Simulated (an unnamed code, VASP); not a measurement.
## ZnPt: VASP beside the unnamed code

Contents of POSCAR:

```
ZnPt
1.0
    2.8640000000      0.0000000000      0.0000000000
    0.0000000000      2.8640000000      0.0000000000
    0.0000000000      0.0000000000      3.5100000000
Zn Pt
1 1
Direct
    0.5000000000      0.5000000000      0.5000000000
    0.0000000000      0.0000000000      0.0000000000
```

Contents of INCAR.step1:

```
SYSTEM = ZnPt
PREC     = Accurate       ! precision mode
ENCUT    = 550            ! plane-wave cutoff, eV
ISMEAR   = 0              ! smearing method
SIGMA    = 0.1            ! smearing width, eV
LREAL    = .False.        ! projectors in reciprocal space
LASPH    = .True.         ! aspherical terms in the spheres
NELM     = 120            ! most SCF steps
NBANDS   = 18             ! bands
GGA      = PE             ! functional
ALGO     = Normal         ! electronic algorithm
EDIFF    = 1E-5           ! SCF threshold, eV
LWAVE    = .True.         ! write WAVECAR
LCHARG   = .False.        ! write CHGCAR
GGA_COMPAT= .False.
```

INCAR.step2

```
SYSTEM = ZnPt
PREC     = Accurate       ! precision mode
ENCUT    = 550            ! plane-wave cutoff, eV
EDIFF    = 1E-6           ! SCF threshold, eV
ISMEAR   = 0              ! smearing method
SIGMA    = 0.1            ! smearing width, eV
LREAL    = .False.        ! projectors in reciprocal space
LASPH    = .True.         ! aspherical terms in the spheres
NELM     = 120            ! most SCF steps
ALGO     = Normal         ! electronic algorithm
ISIF     = 2              ! what is computed and relaxed
LWAVE    = .False.        ! write WAVECAR
LCHARG   = .False.        ! write CHGCAR
METAGGA  = R2SCAN         ! meta-GGA
LMIXTAU  = .True.       
NBANDS   = 18             ! bands
ISTART   = 1            
GGA_COMPAT= .False.
```

The input KPOINTS:

```
Automatic mesh
0
Gamma
  14 14 12
  0 0 0
```

Input for the unnamed code:

```yaml
crystal:
  lattice:
    - [2.864, 0.0, 0.0]
    - [0.0, 2.864, 0.0]
    - [0.0, 0.0, 3.51]
  atoms:
    - { symbol: Zn, position: [0.5, 0.5, 0.5] }
    - { symbol: Pt, position: [0.0, 0.0, 0.0] }
basis:
  ecutwfc: 500
kpoints:
  mp_grid: { grid: [14, 14, 12] }
hamiltonian:
  xc: r2scan
scf:
  occupations: { method: gaussian, width: 0.1 }
output:
  forces: true
  stress: true
  eigenvalues: true
  populations: true
```

Alike in both runs: task single point; functional r2SCAN; k mesh 14 × 14 × 12; occupations gaussian, width 0.1 eV; no spin polarisation.

|  | VASP | unnamed code |
| --- | --- | --- |
| version | VASP 6.6.1 | unnamed code |
| potentials or method | VASP PAW PBE potentials, release 64 (Zn, Pt) | scalar-relativistic, plane waves, PAW |
| plane-wave cutoff (eV) | 550 | 500 |
| valence electrons in the cell | 22 | 30 |

|  | VASP | unnamed code | unnamed code less VASP |
| --- | --- | --- | --- |
| gap on the k mesh at the Fermi level (eV) | none | none | - |
| pressure (GPa) | -2.5 | -3.3 | -0.80 |
| traceless stress, the component that is largest in VASP (GPa) | -0.08 | -0.26 | -0.175 |

VASP's potentials were made for PBE, not for r2SCAN. A gap of «none» marks a metal or a gap that the smearing closes. With one functional, cell and mesh, what is left measures potentials, basis and numerics. VASP's potentials hold 22 valence electrons a cell and the unnamed code's 30, so a difference there can come from the potentials and not from the codes.

Neither program's run includes spin-orbit coupling.

Run times:

- unnamed code: 25 s of wall time on 1 thread of an Arm Neoverse V1, started by `dft run input.yaml --threads 1 --pin off --max-ram 2560MiB --backend cpu --events-out ev --progress --plain --runs-dir out`.

Each run was timed once on a shared host, so it is rough. A run may also have computed things that aren't shown. The unnamed code was a development build.
